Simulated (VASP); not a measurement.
# Ga (C2/c) in VASP: a series of runs

Ga is run at these levels: PBEsol; tasks: single point.

Program: VASP 6.6.1. These are calculated values, not measurements. Logs are shortened: lines on timing, memory, paths and dates and some standing lists are left out, and cuts for length are marked.

**1. The cell of the first run**

The structure is monoclinic, space group C2/c (No. 15). Conventional cell: a = 4.492 Å, b = 7.597 Å, c = 4.736 Å, α = 90.00°, β = 101.15°, γ = 90.00°. Within 3.3 Å of Ga (site symmetry 1) lie 7 Ga at 2.48 to 2.99 Å.

**2. Single point, PBEsol (engineering shear strain xz -0.2000, normal strain along z +0.0500)**

INCAR

```
  ALGO = Fast
  EDIFF = 1E-6
  ENCUT = 520
  GGA = PS
  ISIF = 2
  ISMEAR = 0
  LASPH = T
  LCHARG = F
  LREAL = F
  LWAVE = F
  NBANDS = 34
  NELM = 80
  PREC = Accurate
  SIGMA = 0.15
```

KPOINTS

```
k-points
0
Gamma
  10 10 10
```

POSCAR

```
Ga
1.0
    2.2350478178     -3.7986615528     -0.2235047818
    2.2350478178      3.7986615528     -0.2235047818
   -0.4489776120      0.0000000000      4.7142649261
Ga
4
Direct
    0.1559156097      0.8440843903      0.0832479706
    0.6559156097      0.3440843903      0.4167520294
    0.8440843903      0.1559156097      0.9167520294
    0.3440843903      0.6559156097      0.5832479706
```

Potentials or basis: VASP PAW PBE potentials, release 64 (Ga_d).

On the command line:

```sh
cat potpaw_PBE.64/Ga_d/POTCAR > POTCAR
mpirun -np 1 vasp_std > vasp.out
```

OUTCAR:

```text
EDIFF = 1E-6
   ENCUT = 520
   GGA = PS
   ISIF = 2
   ISMEAR = 0
   LASPH = T
   LREAL = F
   NELM = 80
   PREC = Accurate

 ion  position               nearest neighbor table
   1  0.156  0.844  0.083-   2 2.48   3 2.50   3 2.65   4 2.77   4 2.77   3 2.90
   2  0.656  0.344  0.417-   1 2.48   4 2.50   4 2.65   3 2.77   3 2.77   4 2.90
   3  0.844  0.156  0.917-   4 2.48   1 2.50   1 2.65   2 2.77   2 2.77   1 2.90
   4  0.344  0.656  0.583-   3 2.48   2 2.50   2 2.65   1 2.77   1 2.77   2 2.90

  LATTYP: Found a base centered monoclinic cell.
 ALAT       =     4.4923905152
 B/A-ratio  =     1.6911537587
 C/A-ratio  =     1.0541373317
 COS(beta)  =    -0.1933940749

  Lattice vectors:

 A1 = (   2.2350478178,  -3.7986615528,  -0.2235047818)
 A2 = (   2.2350478178,   3.7986615528,  -0.2235047818)
 A3 = (  -0.4489776120,   0.0000000000,   4.7142649261)

Analysis of symmetry for initial positions (statically):
=====================================================================
 Subroutine PRICEL returns:
 Original cell was already a primitive cell.

 Routine SETGRP: Setting up the symmetry group for a
 base centered monoclinic supercell.

 Subroutine GETGRP returns: Found  4 space group operations
 (whereof  2 operations were pure point group operations)
 out of a pool of  4 trial point group operations.

The static configuration has the point symmetry S_2 .
 The point group associated with its full space group is C_2h.

Analysis of symmetry for dynamics (positions and initial velocities):
=====================================================================
 Subroutine PRICEL returns:
 Original cell was already a primitive cell.

 Routine SETGRP: Setting up the symmetry group for a
 base centered monoclinic supercell.

 Subroutine GETGRP returns: Found  4 space group operations
 (whereof  2 operations were pure point group operations)
 out of a pool of  4 trial point group operations.

The dynamic configuration has the point symmetry S_2 .
 The point group associated with its full space group is C_2h.

 Subroutine INISYM returns: Found  4 space group operations
 (whereof  2 operations are pure point group operations),
 and found     1 'primitive' translations

----------------------------------------------------------------------------------------

                                     Primitive cell

  volume of cell :      79.2876

  direct lattice vectors                    reciprocal lattice vectors
     2.235047818 -3.798661553 -0.223504782     0.225859907 -0.131625309  0.021510467
     2.235047818  3.798661553 -0.223504782     0.225859907  0.131625309  0.021510467
    -0.448977612  0.000000000  4.714264926     0.021416178  0.000000000  0.214161784

  length of vectors
     4.413074068  4.413074068  4.735596551     0.262298722  0.262298722  0.215229929

  position of ions in fractional coordinates (direct lattice)
     0.155915610  0.844084390  0.083247971
     0.655915610  0.344084390  0.416752029
     0.844084390  0.155915610  0.916752029
     0.344084390  0.655915610  0.583247971

  ion indices of the primitive-cell ions
   primitive index   ion index
                 1           1
                 2           2
                 3           3
                 4           4

----------------------------------------------------------------------------------------

 KPOINTS: k-points

Automatic generation of k-mesh.
 Grid dimensions read from file:
 generate k-points for:   10   10   10

 Generating k-lattice:

  Cartesian coordinates                     Fractional coordinates (reciprocal lattice)
     0.022585991 -0.013162531  0.002151047     0.100000000  0.000000000 -0.000000000
     0.022585991  0.013162531  0.002151047     0.000000000  0.100000000 -0.000000000
     0.002141618  0.000000000  0.021416178    -0.000000000 -0.000000000  0.100000000

  Length of vectors
     0.026229872  0.026229872  0.021522993

  Shift w.r.t. Gamma in fractional coordinates (k-lattice)
     0.000000000  0.000000000  0.000000000

 Subroutine IBZKPT returns following result:
 ===========================================

 Found    282 irreducible k-points:

 Following reciprocal coordinates:
            Coordinates               Weight
  0.000000  0.000000  0.000000      1.000000
  0.100000  0.000000 -0.000000      4.000000
  0.200000  0.000000 -0.000000      4.000000
  0.300000  0.000000  0.000000      4.000000
  0.400000  0.000000  0.000000      4.000000
  0.500000  0.000000  0.000000      2.000000
[... 16 lines left out ...]
  0.300000  0.300000  0.000000      2.000000
  0.400000  0.300000 -0.000000      4.000000
 [... further k-points ...]
   k-points           NKPTS =    282   k-points in BZ     NKDIM =    282   number of bands    NBANDS=     34
   number of dos      NEDOS =    301   number of ions     NIONS =      4
   total plane-waves  NPLWV =  46656
   dimension x,y,z NGX =    36 NGY =   36 NGZ =   36
   dimension x,y,z NGXF=    72 NGYF=   72 NGZF=   72
   ions per type =               4
   NGX,Y,Z   is equivalent  to a cutoff of  13.56, 13.56, 12.64 a.u.
   NGXF,Y,Z  is equivalent  to a cutoff of  27.12, 27.12, 25.28 a.u.
 SYSTEM =  unknown system
   PREC   = accura    normal or accurate (medium, high low for compatibility)
   ISTART =      0    job   : 0-new  1-cont  2-samecut
   ICHARG =      2    charge: 1-file 2-atom 10-const
   ISPIN  =      1    spin polarized calculation?
   LNONCOLLINEAR =      F non collinear calculations
   LSORBIT =      F    spin-orbit coupling
   LASPH  =      T    aspherical Exc in radial PAW
   ENCUT  =  520.0 eV  38.22 Ry    6.18 a.u.   8.21  8.21  8.81*2*pi/ulx,y,z
   NELM   =     80;   NELMIN=  2; NELMDL= -5     # of ELM steps
   EDIFF  = 0.1E-05   stopping-criterion for ELM
   LREAL  =      F    real-space projection
   EDIFFG = 0.1E-04   stopping-criterion for IOM
   NSW    =      0    number of steps for IOM
   IBRION =     -1    ionic relax: 0-MD 1-quasi-New 2-CG
   NFREE  =      0    steps in history (QN), initial steepest desc. (CG)
   ISIF   =      2    stress and relaxation
   ISYM   =      2    0-nonsym 1-usesym 2-fastsym
   POTIM  = 0.5000    time-step for ionic-motion
   TEBEG  =    0.0;   TEEND  =   0.0 temperature during run
   PSTRESS=    0.0 pullay stress
   NELECT =      52.0000    total number of electrons
   NUPDOWN=      -1.0000    fix difference up-down
   EMIN   =  10.00;   EMAX   =-10.00  energy-range for DOS
   EFERMI =   0.00;   METHOD = LEGACY
   ISMEAR =     0;   SIGMA  =   0.15  broadening in eV -4-tet -1-fermi 0-gaus
   EFERMI_NEDOS =   21; number of points for ismear=-14 and -15
   IALGO  =     68    algorithm
   IMIX   =      4    mixing-type and parameters
     AMIX     =   0.40;   BMIX     =  1.00
     AMIX_MAG =   1.60;   BMIX_MAG =  1.00
  volume/ion in A,a.u.               =      19.82       133.76
  Fermi-wavevector in a.u.,A,eV,Ry     =   1.422353  2.687858 27.525793  2.023089
  Thomas-Fermi vector in A             =   2.543066
   LORBIT       =      0    0 simple, 1 ext, 2 COOP (PROOUT), +10 PAW based schemes
   GGA     = PS    functional components
   LHFCALC =     F    Hartree Fock is set to
   AEXX    =    0.0000 exact exchange contribution
   IVDW    =     0    specifies the selected vdW correction
   LEPSILON=     F    determine dielectric tensor
   LRPA    =     F    only Hartree local field effects (RPA)
 non-spin polarized calculation
 RMM-DIIS sequential band-by-band and
 Gauss-broadening in eV      SIGMA  =   0.15
  energy-cutoff  :      520.00
  volume of cell :       79.29
 maximum number of plane-waves:      2154
 NGX is ok and might be reduce to    36

 number of electron      51.9999999 magnetization

 Free energy of the ion-electron system (eV)
  ---------------------------------------------------
  ext. energy  EPLUGINS =         0.00000000
  ---------------------------------------------------
  free energy    TOTEN  =       -13.09304625 eV

  energy without entropy =      -13.07561712  energy(sigma->0) =      -13.08433168

 E-fermi :   4.7286     XC(G=0): -10.7281

 val. band max:        4.7259460619   @ k =   0.4000   0.1000  -0.0000
 cond. band min:       4.7322861386   @ k =  -0.4000   0.3000   0.3000
 fundamental gap:      0.0063400768
 Fermi energy:         4.7285715794

 k-point     1 :       0.0000    0.0000    0.0000
  band No.  band energies     occupation
      1     -10.3687      2.00000
      2     -10.3634      2.00000
      3     -10.2869      2.00000
      4     -10.2783      2.00000
      5     -10.2246      2.00000
      6     -10.2184      2.00000
[... 26 lines left out ...]
     33      11.1962      0.00000
     34      12.6761      0.00000

 k-point     2 :       0.1000    0.0000   -0.0000
  band No.  band energies     occupation
      1     -10.3751      2.00000
      2     -10.3498      2.00000
      3     -10.2868      2.00000
      4     -10.2803      2.00000
      5     -10.2348      2.00000
      6     -10.2122      2.00000
[... 26 lines left out ...]
     33      11.2645      0.00000
     34      12.0755      0.00000

 k-point     3 :       0.2000    0.0000   -0.0000
  band No.  band energies     occupation
      1     -10.3755      2.00000
      2     -10.3357      2.00000
      3     -10.2848      2.00000
      4     -10.2808      2.00000
      5     -10.2508      2.00000
      6     -10.2064      2.00000
[... 26 lines left out ...]
     33      10.9262      0.00000
     34      11.1566      0.00000
[... 704 lines left out ...]
 k-point    23 :       0.3000    0.3000    0.0000
  band No.  band energies     occupation
      1     -10.3963      2.00000
      2     -10.3255      2.00000
      3     -10.3192      2.00000
      4     -10.2611      2.00000
      5     -10.2568      2.00000
      6     -10.2245      2.00000
[... 26 lines left out ...]
     33      12.3808      0.00000
     34      13.2670      0.00000

 k-point    24 :       0.4000    0.3000   -0.0000
  band No.  band energies     occupation
      1     -10.4096      2.00000
      2     -10.3248      2.00000
      3     -10.3102      2.00000
      4     -10.2906      2.00000
      5     -10.2443      2.00000
      6     -10.2066      2.00000
[... 26 lines left out ...]
     33      11.3859      0.00000
     34      13.1596      0.00000

 [... further k-points ...]

------------------------ aborting loop because EDIFF is reached ----------------------------------------

  FORCE on cell =-STRESS in cart. coord.  units (eV):
  Direction    XX          YY          ZZ          XY          YZ          ZX
  --------------------------------------------------------------------------------------
  -------------------------------------------------------------------------------------
  Total        0.6291112     -0.3686571      0.0741958      0.0000000      0.0000000      2.6310585
  in kB       12.7125459     -7.4495098      1.4992869      0.0000000      0.0000000     53.1662040
  external PRESSURE =       2.2541077 kB  Pullay stress =       0.0000000 kB

 VOLUME and BASIS-vectors are now :
 -----------------------------------------------------------------------------
  energy-cutoff  :      520.00
  volume of cell :       79.29
      direct lattice vectors                 reciprocal lattice vectors
     2.235047818 -3.798661553 -0.223504782     0.225859907 -0.131625309  0.021510467
     2.235047818  3.798661553 -0.223504782     0.225859907  0.131625309  0.021510467
    -0.448977612  0.000000000  4.714264926     0.021416178  0.000000000  0.214161784

 POSITION                                       TOTAL-FORCE (eV/Angst)
 -----------------------------------------------------------------------------------
      2.19767      2.61412      0.16895        -0.363282     -0.178239     -0.249971
      2.04794     -1.18454      1.74117         0.363282     -0.178239      0.249971
      1.82345     -2.61412      4.09831         0.363282      0.178239      0.249971
      1.97318      1.18454      2.52608        -0.363282      0.178239     -0.249971
 -----------------------------------------------------------------------------------
    total drift:                               -0.000000     -0.000000      0.000000

  FREE ENERGIE OF THE ION-ELECTRON SYSTEM (eV)
  ---------------------------------------------------
  free  energy   TOTEN  =       -13.0930462466 eV

  energy  without entropy=      -13.0756171152  energy(sigma->0) =      -13.08433168
```

Wall time 12 min (1 thread of Oxide Virtual Turin-like, shared host); peak memory 0.57 GiB.

Results:

| Property | Result |
| --- | --- |
| Free energy | -13.0930 eV |
| Pressure | 0.2 GPa |
| Largest force | 0.476 eV/Å |
| Band gap on the k mesh | zero (bands 26 and 27 overlap by 1.59 eV) |

Forces on the atoms (eV/Å):
```
Ga  -0.363 -0.178 -0.250
Ga   0.363 -0.178  0.250
Ga   0.363  0.178  0.250
Ga  -0.363  0.178 -0.250
```

Stress tensor (GPa, compression positive):
```
 1.27  0.00  5.32
 0.00 -0.74  0.00
 5.32  0.00  0.15
```

Caveat: the cell differs from its parent crystal (engineering shear strain xz -0.2000, normal strain along z +0.0500); the PAW data sets were made with another functional, which shifts forces and pressure a little.

**3. Single point, PBEsol (engineering shear strain xz -0.2000, normal strain along z +0.1000)**

INCAR

```
PREC = Accurate
ENCUT = 520
EDIFF = 1E-7
ISMEAR = 0
SIGMA = 0.15
LREAL = F
LASPH = T
NELM = 60
ALGO = Fast
ISIF = 2
LWAVE = F
LCHARG = T
GGA = PS
LELF = T
LVHAR = T
NBANDS = 34
```

KPOINTS

```
regular mesh
0
Gamma
  10 10 10
```

POSCAR, as its differences from that of step 2:

```diff
@@ -4,3 +4,3 @@
     2.2350478178      3.7986615528     -0.2235047818
-   -0.4489776120      0.0000000000      4.7142649261
+   -0.4489776120      0.0000000000      4.9387537321
 Ga
```

Potentials or basis: VASP PAW PBE potentials, release 64 (Ga_d).

On the command line:

```sh
cat potpaw_PBE.64/Ga_d/POTCAR > POTCAR
mpirun -np 1 vasp_std > vasp.out
```

Wall time 17 min (1 thread of Oxide Virtual Turin-like, shared host); peak memory 0.6 GiB.

Results (log left out):

```yaml
Free_energy: -13.0723 eV
Pressure: -2.1 GPa
Largest_force: 0.436 eV/Å
Band_gap_on_the_k_mesh: zero (bands 26 and 27 overlap by 1.69 eV)
```

Forces on the atoms (eV/Å):
```
Ga  -0.283 -0.272 -0.189
Ga   0.283 -0.272  0.189
Ga   0.283  0.272  0.189
Ga  -0.283  0.272 -0.189
```

Stress tensor (GPa, compression positive):
```
-2.10  0.00  3.85
 0.00 -1.59  0.00
 3.85  0.00 -2.68
```

Levels at points of the mesh, in eV from the Fermi level:
```csv
k point,band 23,band 24,band 25,band 26,band 27,band 28,band 29,band 30
"(0.00, 0.00, 0.00)",-4.13,-1.10,-0.71,-0.29,1.10,1.38,1.74,2.55
"(0.50, 0.00, 0.00)",-4.17,-3.01,-2.07,-0.77,-0.25,1.47,3.19,3.61
"(0.50, 0.50, 0.00)",-3.69,-2.69,-2.44,-1.73,0.91,0.93,1.15,2.39
"(0.00, 0.00, 0.50)",-0.88,-0.88,0.18,0.18,1.73,1.73,2.19,2.19
"(0.50, 0.00, 0.50)",-6.12,-5.36,-1.61,-0.75,0.23,1.15,4.93,5.02
"(0.50, 0.50, 0.50)",-5.33,-5.33,-1.50,-1.50,0.52,0.52,5.32,5.32
```

Caveat: the cell differs from its parent crystal (engineering shear strain xz -0.2000, normal strain along z +0.1000); the PAW data sets were made with another functional, which shifts forces and pressure a little.
